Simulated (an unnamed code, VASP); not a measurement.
One calculation of GaN, two programs

```
Ga N
1.0
     3.17542    0.00000    0.00000
    -1.58771    2.75000    0.00000
     0.00000    0.00000   21.32000
Ga N
1 1
Direct
  0.33333 0.66667 0.65863
  0.66667 0.33333 0.65932
```

Alike in both runs: task single point; functional r2SCAN; dispersion rVV10; k mesh 12 × 12 × 1; occupations gaussian, width 0.04 eV; no spin polarisation.

|  | VASP | unnamed code |
| --- | --- | --- |
| version | VASP 6.6.1 | unnamed code |
| potentials or method | VASP PAW PBE potentials, release 64 (Ga_d, N), cutoff 580 eV | scalar-relativistic, plane waves, PAW |
| valence electrons in the cell | 18 | 18 |

VASP gave:

| Item | Value |
| --- | --- |
| gap on the k mesh at the Fermi level (eV) | 2.75 |
| least direct gap on the mesh (eV) | 2.90 |
| rms of the force components (eV/Å) | 0.029 |

Problem. What did the unnamed code give for the same quantities?

Solution. gap on the k mesh at the Fermi level (eV): 2.75; least direct gap on the mesh (eV): 2.91; rms of the force components (eV/Å): 0.034.

VASP's potentials were made for PBE, not for r2SCAN. Atom by atom the forces differ by 0.005 eV/Å (rms over components).

How long it took:

|  | VASP | unnamed code |
| --- | --- | --- |
| wall time | not given | 14 s |
| run on | 1 core | 2 threads |
| processor | Intel Xeon 6975P-C | Arm Neoverse V2 |
| launch command | `mpirun -np 1 vasp_std > vasp.out` | `dft run input.yaml --threads 2 --pin off --max-ram 5120MiB --backend cpu --events-out ev --progress --plain --runs-dir out` |

Each time is that of a single run on a shared host, so it is rough. A run may also have computed things that aren't shown. The unnamed code was a development build. These times show the scale of the cost.
